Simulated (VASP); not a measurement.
# SnO2 (C2) in VASP: notebook, part 2 of 2

VASP 6.6.1. Earlier steps stand in the parts before.

### 3 Single point, LDA (atom 1 (Sn) moved by -0.704 Å along [1 0 0] and -0.704 Å along [0 0 1])

Contents of INCAR:

```
SYSTEM = SnO2
PREC     = Accurate       ! precision mode
ENCUT    = 520            ! plane-wave cutoff, eV
EDIFF    = 1E-7           ! SCF threshold, eV
ISMEAR   = 0              ! smearing method
SIGMA    = 0.05           ! smearing width, eV
LREAL    = .False.        ! projectors in reciprocal space
LASPH    = .True.         ! aspherical terms in the spheres
NELM     = 80             ! most SCF steps
ALGO     = Normal         ! electronic algorithm
ISIF     = 2              ! what is computed and relaxed
LWAVE    = .False.        ! write WAVECAR
LCHARG   = .False.        ! write CHGCAR
GGA      = CA             ! functional
NBANDS   = 64             ! bands
```

Contents of KPOINTS:

```
regular mesh
0
Gamma
  6 6 6
  0 0 0
```

Contents of POSCAR:

```
SnO2
1.0
    0.0000000000      4.4289551266      4.4289551266
    4.4289551266      0.0000000000      4.4289551266
    4.4289551266      4.4289551266      0.0000000000
Sn O
4 8
Direct
    0.1250000000     -0.0339539699      0.6250000000
    0.6250000000      0.1250000000      0.1250000000
    0.1250000000      0.6250000000      0.1250000000
    0.1250000000      0.1250000000      0.1250000000
    0.8907311159      0.8907311159      0.8907311159
    0.8907311159      0.3278066522      0.8907311159
    0.8907311159      0.8907311159      0.3278066522
    0.3278066522      0.8907311159      0.8907311159
    0.9221933478      0.3592688841      0.3592688841
    0.3592688841      0.3592688841      0.9221933478
    0.3592688841      0.9221933478      0.3592688841
    0.3592688841      0.3592688841      0.3592688841
```

Potentials or basis: VASP PAW LDA potentials, release 64 (Sn_d, O).

Run with:

```
$ cat potpaw_LDA.64/Sn_d/POTCAR potpaw_LDA.64/O/POTCAR > POTCAR
$ mpirun -np 1 vasp_std > vasp.out
```

OUTCAR:

```text
SYSTEM = SnO2
   PREC = Accurate
   ENCUT = 520
   EDIFF = 1E-7
   ISMEAR = 0
   LREAL = .False.
   LASPH = .True.
   NELM = 80
   ISIF = 2
   GGA = CA

 ion  position               nearest neighbor table
   1  0.125  0.966  0.625-  11 1.62   5 1.62   8 2.31   9 2.31   3 2.77   4 2.77   6 2.84  12 2.84
                             2 3.29   2 3.29   4 3.73   3 3.73
   2  0.625  0.125  0.125-   6 2.08   7 2.08  10 2.08  11 2.08   5 2.08  12 2.08   4 3.13   3 3.13
                             3 3.13   4 3.13   1 3.29   1 3.29
   3  0.125  0.625  0.125-   7 2.08   8 2.08   9 2.08  10 2.08   5 2.08  12 2.08   1 2.77   4 3.13
                             2 3.13   4 3.13   2 3.13   1 3.73
   4  0.125  0.125  0.125-   6 2.08   8 2.08   9 2.08  11 2.08  10 2.08   7 2.08   1 2.77   2 3.13
                             3 3.13   3 3.13   2 3.13   1 3.73
   5  0.891  0.891  0.891-   1 1.62   2 2.08   3 2.08
   6  0.891  0.328  0.891-   2 2.08   4 2.08   1 2.84
   7  0.891  0.891  0.328-   2 2.08   3 2.08   4 2.08
   8  0.328  0.891  0.891-   3 2.08   4 2.08   1 2.31
   9  0.922  0.359  0.359-   3 2.08   4 2.08   1 2.31
  10  0.359  0.359  0.922-   2 2.08   3 2.08   4 2.08
  11  0.359  0.922  0.359-   1 1.62   2 2.08   4 2.08
[... 220 lines left out ...]
      4     -18.0581      2.00000
      5     -18.0379      2.00000
      6     -17.7210      2.00000
[... 1597 lines left out ...]
     63      12.6510      0.00000
     64      12.9529      0.00000

 [... further k-points ...]
[... 5 lines left out ...]
  --------------------------------------------------------------------------------------
  -------------------------------------------------------------------------------------
  Total       22.0751444      3.3877352     22.0751444      4.9350321     -4.9350321    -25.7497468
  in kB      203.5543087     31.2382145    203.5543087     45.5057971    -45.5057971   -237.4377179
  external PRESSURE =     146.1156106 kB  Pullay stress =       0.0000000 kB

 VOLUME and BASIS-vectors are now :
 -----------------------------------------------------------------------------
  energy-cutoff  :      520.00
  volume of cell :      173.75
      direct lattice vectors                 reciprocal lattice vectors
     0.000000000  4.428955127  4.428955127    -0.112893445  0.112893445  0.112893445
     4.428955127  0.000000000  4.428955127     0.112893445 -0.112893445  0.112893445
     4.428955127  4.428955127  0.000000000     0.112893445  0.112893445 -0.112893445

 POSITION                                       TOTAL-FORCE (eV/Angst)
 -----------------------------------------------------------------------------------
      7.04667      3.32172      4.83219         8.029950      0.000000      8.029950
      1.10724      3.32172      3.32172         3.699948      0.000000      3.699948
      3.32172      1.10724      3.32172         0.935267      5.903615     -1.636347
      1.10724      1.10724      1.10724        -1.636347     -5.903615      0.935267
      7.89002      7.89002      7.89002         6.202653      0.655553    -13.047215
      5.39685      7.89002      5.39685        -0.114927      0.593741     -1.183187
      5.39685      5.39685      7.89002        -0.114638      0.442262     -0.668866
      7.89002      5.39685      5.39685        -1.007796     -0.614268     -1.094842
      3.18237      5.67554      5.67554        -1.094842      0.614268     -1.007796
      5.67554      5.67554      3.18237        -0.668866     -0.442262     -0.114638
      5.67554      3.18237      5.67554       -13.047215     -0.655553      6.202653
      3.18237      3.18237      3.18237        -1.183187     -0.593741     -0.114927
 -----------------------------------------------------------------------------------
    total drift:                               -0.000218     -0.000002     -0.000217

  FREE ENERGIE OF THE ION-ELECTRON SYSTEM (eV)
  ---------------------------------------------------
  free  energy   TOTEN  =       -73.0751676942 eV

  energy  without entropy=      -73.0749355384  energy(sigma->0) =      -73.07505162
```

OSZICAR:

```text
N       E                     dE             d eps       ncg     rms          rms(c)
DAV:   1     0.159904655158E+04    0.15990E+04   -0.49025E+04 10176   0.244E+03
DAV:   2     0.255061558463E+03   -0.13440E+04   -0.12755E+04  9328   0.783E+02
DAV:   3    -0.596763361933E+02   -0.31474E+03   -0.30772E+03  9568   0.277E+02
DAV:   4    -0.866532748468E+02   -0.26977E+02   -0.26666E+02 10576   0.918E+01
DAV:   5    -0.874936112944E+02   -0.84034E+00   -0.83803E+00 10304   0.168E+01    0.240E+01
DAV:   6    -0.735116035123E+02    0.13982E+02   -0.46974E+01 15072   0.823E+01    0.975E+00
DAV:   7    -0.734046689907E+02    0.10693E+00   -0.62526E+00 10704   0.131E+01    0.519E+00
DAV:   8    -0.731112284525E+02    0.29344E+00   -0.89769E-01 12664   0.707E+00    0.141E+00
DAV:   9    -0.730740829379E+02    0.37146E-01   -0.16089E-01 13424   0.389E+00    0.422E-01
DAV:  10    -0.730751418402E+02   -0.10589E-02   -0.34596E-02 11032   0.117E+00    0.284E-01
DAV:  11    -0.730752621168E+02   -0.12028E-03   -0.68021E-03 14912   0.588E-01    0.184E-01
DAV:  12    -0.730751761594E+02    0.85957E-04   -0.11651E-03 11920   0.245E-01    0.810E-02
DAV:  13    -0.730751690187E+02    0.71406E-05   -0.46887E-04 11272   0.126E-01    0.260E-02
DAV:  14    -0.730751680427E+02    0.97606E-06   -0.54604E-05 11832   0.489E-02    0.114E-02
DAV:  15    -0.730751673895E+02    0.65314E-06   -0.77464E-06 13096   0.258E-02    0.424E-03
DAV:  16    -0.730751676701E+02   -0.28051E-06   -0.32317E-06 13464   0.133E-02    0.195E-03
DAV:  17    -0.730751676942E+02   -0.24176E-07   -0.30344E-07  7416   0.484E-03
   1 F= -.73075168E+02 E0= -.73075052E+02  d E =-.232156E-03
```

stdout:

```text
POSCAR found type information on POSCAR SnO
 POSCAR found :  2 types and      12 ions
 scaLAPACK will be used
 LDA part: xc-table for (Slater(with rela. corr.)+CA(PZ))
 , standard interpolation
 POSCAR, INCAR and KPOINTS ok, starting setup
 FFT: planning ... GRIDC
 FFT: planning ... GRID_SOFT
 FFT: planning ... GRID
 WAVECAR not read
 entering main loop
```

It took 22 min on 1 thread of Oxide Virtual Turin-like, shared host; peak memory 0.58 GiB.

What came out:

```yaml
Free_energy: -73.0752 eV
Pressure: 14.6 GPa
Largest_force: 14.461 eV/Å
Band_gap_on_the_k_mesh: 0.11 eV (least direct gap 0.14 eV)
```

Forces on the atoms (eV/Å):
```
Sn    8.030   0.000   8.030
Sn    3.700   0.000   3.700
Sn    0.935   5.904  -1.636
Sn   -1.636  -5.904   0.935
O     6.203   0.656 -13.047
O    -0.115   0.594  -1.183
O    -0.115   0.442  -0.669
O    -1.008  -0.614  -1.095
O    -1.095   0.614  -1.008
O    -0.669  -0.442  -0.115
O   -13.047  -0.656   6.203
O    -1.183  -0.594  -0.115
```

Caveat: the cell differs from its parent crystal (atom 1 (Sn) moved by -0.704 Å along [1 0 0] and -0.704 Å along [0 0 1]); the stress differs along the axes, from 3 to 20 GPa; semilocal functionals underestimate gaps, and a narrow one can read as zero; spin-orbit coupling is left out, which moves the levels of the heavy elements; forces of over 1 eV/Å act on the atoms, so gaps and moduli don't describe the material at rest. A k mesh can miss the band edges.
